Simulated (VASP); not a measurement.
A run of VASP 6.6.1 is set up as follows.

File INCAR:

```
ALGO     = Normal         # electronic algorithm
EDIFF    = 1E-6           # SCF threshold, eV
ENCUT    = 520            # plane-wave cutoff, eV
GGA      = PE             # functional
ISIF     = 2              # what is computed and relaxed
ISMEAR   = 0              # smearing method
IVDW     = 12             # dispersion correction
LASPH    = True           # aspherical terms in the spheres
LCHARG   = False          # write CHGCAR
LREAL    = False          # projectors in reciprocal space
LWAVE    = False          # write WAVECAR
NBANDS   = 36             # bands
NELM     = 100            # most SCF steps
PREC     = Accurate       # precision mode
SIGMA    = 0.05           # smearing width, eV
```

File KPOINTS:

```
k-points
0
Gamma
  8 8 4
```

POSCAR

```
HgTe
1.0
    4.4493163919      0.0000000000      0.0000000000
   -2.2246581959      3.8532210249      0.0000000000
    0.0000000000      0.0000000000     10.1635367132
Hg Te
3 3
Direct
    0.6515524111      0.6515524111      0.0000000000
    0.3484475889      0.0000000000      0.6666666667
    0.0000000000      0.3484475889      0.3333333333
    0.5560486216      0.5560486216      0.5000000000
    0.4439513784      0.0000000000      0.1666666667
    0.0000000000      0.4439513784      0.8333333333
```

Potentials or basis: VASP PAW PBE potentials, release 64 (Hg, Te).

Launch:

```bash
$ cat potpaw_PBE.64/Hg/POTCAR potpaw_PBE.64/Te/POTCAR > POTCAR
$ mpirun -np 1 vasp_std > vasp.out
```

Question: What does it give for the largest force?

Answer: 0.026 eV/Å.

Question: Estimate the band gap on the k mesh.

Answer: 0.31 eV, indirect (least direct gap 0.64 eV).

Forces on the atoms (eV/Å):
```
Hg  -0.003 -0.005  0.000
Hg   0.006  0.000  0.000
Hg  -0.003  0.005  0.000
Te   0.013  0.023  0.000
Te  -0.026  0.000  0.000
Te   0.013 -0.023  0.000
```

Caveat: spin-orbit coupling is left out, which moves the levels of the heavy elements. A k mesh can miss the band edges.

Timing: the PBE+D3(BJ) single point behind this (6 atoms in its input) took 3.1 min on one MPI rank of Intel Xeon Platinum 8259CL (Skylake/Cascade Lake). The host was shared, so the time is rough.
